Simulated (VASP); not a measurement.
Write the native input for VASP 6.6.1 that does the following.

| Property | Result |
| --- | --- |
| Task | single point |
| Functional | PBE |
| Potentials or basis | VASP PAW PBE potentials, release 64 (Hf_pv, Ge_d) |
| Cutoff | 500 eV |
| k mesh | 5 × 5 × 5 |
| Occupations | fermi-dirac, width 0.03 eV |
| Spin | no spin polarisation |
| Dipole correction | no |
| Further INCAR settings | ALGO = Normal; EDIFF = 1e-06; NBANDS = 19 |

The structure of HfGe lies in POSCAR:

```
HfGe
1.0
    3.5008378700      0.0000000000      0.0000000000
    0.0000000000      3.5008378700      0.0000000000
    0.0000000000      0.0000000000      3.5008378700
Hf Ge
1 1
Direct
    0.0000000000      0.0000000000      0.0000000000
    0.5000000000      0.5000000000      0.5000000000
```

These files were run (other wordings do the same):

INCAR

```
SYSTEM = HfGe
  PREC = Accurate
  ENCUT = 500
  EDIFF = 1E-6
  ISMEAR = -1
  SIGMA = 0.03
  LREAL = .FALSE.
  LASPH = .TRUE.
  NELM = 120
  ALGO = Normal
  ISIF = 2
  LWAVE = .FALSE.
  LCHARG = .FALSE.
  GGA = PE
  NBANDS = 19
  GGA_COMPAT = .FALSE.
```

KPOINTS

```
Automatic mesh
0
G
  5 5 5
  0 0 0
```

Potentials or basis: VASP PAW PBE potentials, release 64 (Hf_pv, Ge_d).

Launch:

```sh
$ cat potpaw_PBE.64/Hf_pv/POTCAR potpaw_PBE.64/Ge_d/POTCAR > POTCAR
$ mpirun -np 1 vasp_std > vasp.out
```

It gave:

* Pressure: -11.9 GPa
* Band gap on the k mesh: zero (bands 12 and 13 overlap by 1.84 eV)

Caveat: the cell stands under tension; spin-orbit coupling is left out, which moves the levels of the heavy elements.

It took 9.4 s on 1 thread of Intel Xeon 8481C (shared host), peak memory 0.16 GiB.
